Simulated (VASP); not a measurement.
# HfN (Fm-3m) in VASP: single point with PBE+D3(BJ)

Aim: the single point of HfN with PBE+D3(BJ).

Program: VASP 6.6.1. These are calculated values, not measurements. Logs are shortened: lines on timing, memory, paths and dates and some standing lists are left out, and cuts for length are marked.

## Step 1: The cell of the first run

Symmetry: Fm-3m, No. 225, cubic system. Conventional cell: a = 4.500 Å, b = 4.500 Å, c = 4.500 Å, α = 90.00°, β = 90.00°, γ = 90.00°. Hf (site symmetry m-3m) has 6 N at 2.25 Å within 3.0 Å. N (site symmetry m-3m) has 6 Hf at 2.25 Å within 3.0 Å.

## Step 2: Single point, PBE+D3(BJ)

INCAR

```
SYSTEM = HfN
PREC = Accurate ; ENCUT = 600
EDIFF = 1E-6 ; ISMEAR = 0
SIGMA = 0.1 ; LREAL = .FALSE.
LASPH = .TRUE. ; NELM = 120
ALGO = Normal ; ISIF = 2
LWAVE = .FALSE. ; LCHARG = .FALSE.
GGA = PE ; IVDW = 12
NBANDS = 14 ; GGA_COMPAT = .FALSE.
```

KPOINTS

```
regular mesh
0
G
  8 8 8
  0 0 0
```

POSCAR

```
HfN
1.0
    0.0000000000      2.2500000000      2.2500000000
    2.2500000000      0.0000000000      2.2500000000
    2.2500000000      2.2500000000      0.0000000000
Hf N
1 1
Direct
    0.0000000000      0.0000000000      0.0000000000
    0.5000000000      0.5000000000      0.5000000000
```

Potentials or basis: VASP PAW PBE potentials, release 64 (Hf_pv, N).

Command:

```console
> cat potpaw_PBE.64/Hf_pv/POTCAR potpaw_PBE.64/N/POTCAR > POTCAR
> mpirun -np 1 vasp_std > vasp.out
```

OUTCAR:

```text
SYSTEM = HfN
   PREC = Accurate
   ENCUT = 600
   EDIFF = 1E-6
   ISMEAR = 0
   LREAL = .FALSE.
   LASPH = .TRUE.
   NELM = 120
   ISIF = 2
   GGA = PE
   IVDW = 12
 IVDW          = 12

 ion  position               nearest neighbor table
   1  0.000  0.000  0.000-   2 2.25   2 2.25   2 2.25   2 2.25   2 2.25   2 2.25
   2  0.500  0.500  0.500-   1 2.25   1 2.25   1 2.25   1 2.25   1 2.25   1 2.25

  LATTYP: Found a face centered cubic cell.
 ALAT       =     4.5000000000

  Lattice vectors:

 A1 = (   0.0000000000,   2.2500000000,   2.2500000000)
 A2 = (   2.2500000000,   0.0000000000,   2.2500000000)
 A3 = (   2.2500000000,   2.2500000000,   0.0000000000)

Analysis of symmetry for initial positions (statically):
=====================================================================
 Subroutine PRICEL returns:
 Original cell was already a primitive cell.

 Routine SETGRP: Setting up the symmetry group for a
 face centered cubic supercell.

 Subroutine GETGRP returns: Found 48 space group operations
 (whereof 48 operations were pure point group operations)
 out of a pool of 48 trial point group operations.

The static configuration has the point symmetry O_h .

Analysis of symmetry for dynamics (positions and initial velocities):
=====================================================================
 Subroutine PRICEL returns:
 Original cell was already a primitive cell.

 Routine SETGRP: Setting up the symmetry group for a
 face centered cubic supercell.

 Subroutine GETGRP returns: Found 48 space group operations
 (whereof 48 operations were pure point group operations)
 out of a pool of 48 trial point group operations.

The dynamic configuration has the point symmetry O_h .

 Subroutine INISYM returns: Found 48 space group operations
 (whereof 48 operations are pure point group operations),
 and found     1 'primitive' translations

----------------------------------------------------------------------------------------

                                     Primitive cell

  volume of cell :      22.7812

  direct lattice vectors                    reciprocal lattice vectors
     0.000000000  2.250000000  2.250000000    -0.222222222  0.222222222  0.222222222
     2.250000000  0.000000000  2.250000000     0.222222222 -0.222222222  0.222222222
     2.250000000  2.250000000  0.000000000     0.222222222  0.222222222 -0.222222222

  length of vectors
     3.181980515  3.181980515  3.181980515     0.384900179  0.384900179  0.384900179

  position of ions in fractional coordinates (direct lattice)
     0.000000000  0.000000000  0.000000000
     0.500000000  0.500000000  0.500000000

  ion indices of the primitive-cell ions
   primitive index   ion index
                 1           1
                 2           2

----------------------------------------------------------------------------------------

 KPOINTS: regular mesh

Automatic generation of k-mesh.
 Grid dimensions read from file:
 generate k-points for:    8    8    8

 Generating k-lattice:

  Cartesian coordinates                     Fractional coordinates (reciprocal lattice)
    -0.027777778  0.027777778  0.027777778     0.125000000  0.000000000  0.000000000
     0.027777778 -0.027777778  0.027777778     0.000000000  0.125000000  0.000000000
     0.027777778  0.027777778 -0.027777778     0.000000000  0.000000000  0.125000000

  Length of vectors
     0.048112522  0.048112522  0.048112522

  Shift w.r.t. Gamma in fractional coordinates (k-lattice)
     0.000000000  0.000000000  0.000000000

 Subroutine IBZKPT returns following result:
 ===========================================

 Found     29 irreducible k-points:

 Following reciprocal coordinates:
            Coordinates               Weight
  0.000000  0.000000  0.000000      1.000000
  0.125000  0.000000  0.000000      8.000000
  0.250000  0.000000  0.000000      8.000000
  0.375000  0.000000  0.000000      8.000000
  0.500000  0.000000  0.000000      4.000000
  0.125000  0.125000  0.000000      6.000000
[... 16 lines left out ...]
  0.500000  0.250000  0.125000     48.000000
 -0.375000  0.250000  0.125000     24.000000
 [... further k-points ...]
   k-points           NKPTS =     29   k-points in BZ     NKDIM =     29   number of bands    NBANDS=     14
   number of dos      NEDOS =    301   number of ions     NIONS =      2
   total plane-waves  NPLWV =  21952
   dimension x,y,z NGX =    28 NGY =   28 NGZ =   28
   dimension x,y,z NGXF=    56 NGYF=   56 NGZF=   56
   ions per type =               1   1
   NGX,Y,Z   is equivalent  to a cutoff of  14.63, 14.63, 14.63 a.u.
   NGXF,Y,Z  is equivalent  to a cutoff of  29.26, 29.26, 29.26 a.u.
 SYSTEM =  HfN
   PREC   = accura    normal or accurate (medium, high low for compatibility)
   ISTART =      0    job   : 0-new  1-cont  2-samecut
   ICHARG =      2    charge: 1-file 2-atom 10-const
   ISPIN  =      1    spin polarized calculation?
   LNONCOLLINEAR =      F non collinear calculations
   LSORBIT =      F    spin-orbit coupling
   LASPH  =      T    aspherical Exc in radial PAW
   ENCUT  =  600.0 eV  44.10 Ry    6.64 a.u.   6.36  6.36  6.36*2*pi/ulx,y,z
   NELM   =    120;   NELMIN=  2; NELMDL= -5     # of ELM steps
   EDIFF  = 0.1E-05   stopping-criterion for ELM
   LREAL  =      F    real-space projection
   EDIFFG = 0.1E-04   stopping-criterion for IOM
   NSW    =      0    number of steps for IOM
   IBRION =     -1    ionic relax: 0-MD 1-quasi-New 2-CG
   NFREE  =      0    steps in history (QN), initial steepest desc. (CG)
   ISIF   =      2    stress and relaxation
   ISYM   =      2    0-nonsym 1-usesym 2-fastsym
   POTIM  = 0.5000    time-step for ionic-motion
   TEBEG  =    0.0;   TEEND  =   0.0 temperature during run
   PSTRESS=    0.0 pullay stress
   NELECT =      15.0000    total number of electrons
   NUPDOWN=      -1.0000    fix difference up-down
   EMIN   =  10.00;   EMAX   =-10.00  energy-range for DOS
   EFERMI =   0.00;   METHOD = LEGACY
   ISMEAR =     0;   SIGMA  =   0.10  broadening in eV -4-tet -1-fermi 0-gaus
   EFERMI_NEDOS =   21; number of points for ismear=-14 and -15
   IALGO  =     38    algorithm
   IMIX   =      4    mixing-type and parameters
     AMIX     =   0.40;   BMIX     =  1.00
     AMIX_MAG =   1.60;   BMIX_MAG =  1.00
  volume/ion in A,a.u.               =      11.39        76.87
  Fermi-wavevector in a.u.,A,eV,Ry     =   1.424228  2.691400 27.598388  2.028424
  Thomas-Fermi vector in A             =   2.544741
   LORBIT       =      0    0 simple, 1 ext, 2 COOP (PROOUT), +10 PAW based schemes
   GGA     = PE    functional components
   LHFCALC =     F    Hartree Fock is set to
   AEXX    =    0.0000 exact exchange contribution
   IVDW    =    12    specifies the selected vdW correction
   LEPSILON=     F    determine dielectric tensor
   LRPA    =     F    only Hartree local field effects (RPA)
 non-spin polarized calculation
 Gauss-broadening in eV      SIGMA  =   0.10
  energy-cutoff  :      600.00
  volume of cell :       22.78
 maximum number of plane-waves:       778
 NGX is ok and might be reduce to    28

 number of electron      15.0000002 magnetization

 Free energy of the ion-electron system (eV)
  ---------------------------------------------------
  ext. energy  EPLUGINS =         0.00000000
  ---------------------------------------------------
  free energy    TOTEN  =       -21.73461900 eV

  energy without entropy =      -21.73065809  energy(sigma->0) =      -21.73263855

 E-fermi :   8.4873     XC(G=0): -12.7961

 val. band max:        8.4498555574   @ k =   0.1250   0.0000   0.0000
 cond. band min:       8.4979845685   @ k =   0.3750   0.1250   0.0000
 fundamental gap:      0.0481290110
 Fermi energy:         8.4872926876

 k-point     1 :       0.0000    0.0000    0.0000
  band No.  band energies     occupation
      1     -22.6230      2.00000
      2     -22.6230      2.00000
      3     -22.6230      2.00000
      4      -9.0819      2.00000
      5       5.4606      2.00000
      6       5.4606      2.00000
      7       5.4606      2.00000
      8       8.1360      2.00000
      9       8.1360      2.00000
     10       8.1360      2.00000
     11      10.4076      0.00000
     12      10.4861      0.00000
     13      10.4861      0.00000
     14      18.0822      0.00000

 k-point     2 :       0.1250    0.0000    0.0000
  band No.  band energies     occupation
      1     -22.7833      2.00000
      2     -22.6363      2.00000
      3     -22.6363      2.00000
      4      -8.7222      2.00000
      5       4.1333      2.00000
      6       4.6655      2.00000
      7       4.6655      2.00000
      8       8.4499      1.40350
      9       8.6332      0.03904
     10       8.6332      0.03904
     11      11.4420      0.00000
     12      11.6041      0.00000
     13      11.6041      0.00000
     14      19.2634      0.00000

 k-point     3 :       0.2500    0.0000    0.0000
  band No.  band energies     occupation
      1     -23.1485      2.00000
      2     -22.6681      2.00000
      3     -22.6681      2.00000
      4      -7.8149      2.00000
      5       2.0076      2.00000
      6       3.4275      2.00000
      7       3.4275      2.00000
      8       9.0710      0.00000
      9       9.8463      0.00000
     10       9.8463      0.00000
     11      13.2620      0.00000
     12      13.8989      0.00000
     13      13.8989      0.00000
     14      20.7441      0.00000
[... 324 lines left out ...]
 k-point    23 :       0.5000    0.2500    0.1250
  band No.  band energies     occupation
      1     -23.3878      2.00000
      2     -22.9383      2.00000
      3     -22.7682      2.00000
      4      -7.0430      2.00000
      5       0.9016      2.00000
      6       2.7172      2.00000
      7       3.1575      2.00000
      8       8.7428      0.00030
      9      12.0476      0.00000
     10      12.3066      0.00000
     11      13.5710      0.00000
     12      15.8329      0.00000
     13      17.7572      0.00000
     14      19.8622      0.00000

 k-point    24 :      -0.3750    0.2500    0.1250
  band No.  band energies     occupation
      1     -23.4623      2.00000
      2     -22.9622      2.00000
      3     -22.7976      2.00000
      4      -6.8474      2.00000
      5       0.7105      2.00000
      6       2.6979      2.00000
      7       2.7540      2.00000
      8      10.1564      0.00000
      9      10.5875      0.00000
     10      12.9232      0.00000
     11      14.9602      0.00000
     12      16.3901      0.00000
     13      17.9982      0.00000
     14      19.3607      0.00000

 [... further k-points ...]

------------------------ aborting loop because EDIFF is reached ----------------------------------------

 Edisp (eV)   -0.78213

 E8    (eV) :    -0.3670

  FORCE on cell =-STRESS in cart. coord.  units (eV):
  Direction    XX          YY          ZZ          XY          YZ          ZX
  --------------------------------------------------------------------------------------
  -------------------------------------------------------------------------------------
  Total       0.12572     0.12572     0.12572     0.00000     0.00000    -0.00000
  in kB       8.84188     8.84188     8.84188     0.00000     0.00000    -0.00000
  external pressure =        8.84 kB  Pullay stress =        0.00 kB

 VOLUME and BASIS-vectors are now :
 -----------------------------------------------------------------------------
  energy-cutoff  :      600.00
  volume of cell :       22.78
      direct lattice vectors                 reciprocal lattice vectors
     0.000000000  2.250000000  2.250000000    -0.222222222  0.222222222  0.222222222
     2.250000000  0.000000000  2.250000000     0.222222222 -0.222222222  0.222222222
     2.250000000  2.250000000  0.000000000     0.222222222  0.222222222 -0.222222222

 POSITION                                       TOTAL-FORCE (eV/Angst)
 -----------------------------------------------------------------------------------
      0.00000      0.00000      0.00000        -0.000000     -0.000000     -0.000000
      2.25000      2.25000      2.25000         0.000000      0.000000      0.000000
 -----------------------------------------------------------------------------------
    total drift:                                0.000000      0.000000      0.000000

  FREE ENERGIE OF THE ION-ELECTRON SYSTEM (eV)
  ---------------------------------------------------
  free  energy   TOTEN  =       -22.5167511102 eV

  energy  without entropy=      -22.5127901953  energy(sigma->0) =      -22.51477065
```

Wall time 17 s (1 thread of Intel Xeon 8481C, shared host); peak memory 0.17 GiB.

What came out:

```yaml
Free_energy: -22.5168 eV
Pressure: 0.9 GPa
Band_gap_on_the_k_mesh: zero (an odd number of electrons rules out a gap without spin polarisation)
Dispersion_energy_per_atom: -0.391 eV
```

Caveat: spin-orbit coupling is left out, which moves the levels of the heavy elements; an odd number of electrons without spin polarisation forces a metal; a magnetic or distorted state may lie lower.

The gap in the log of VASP goes by the Fermi energy; the results here count the filled bands.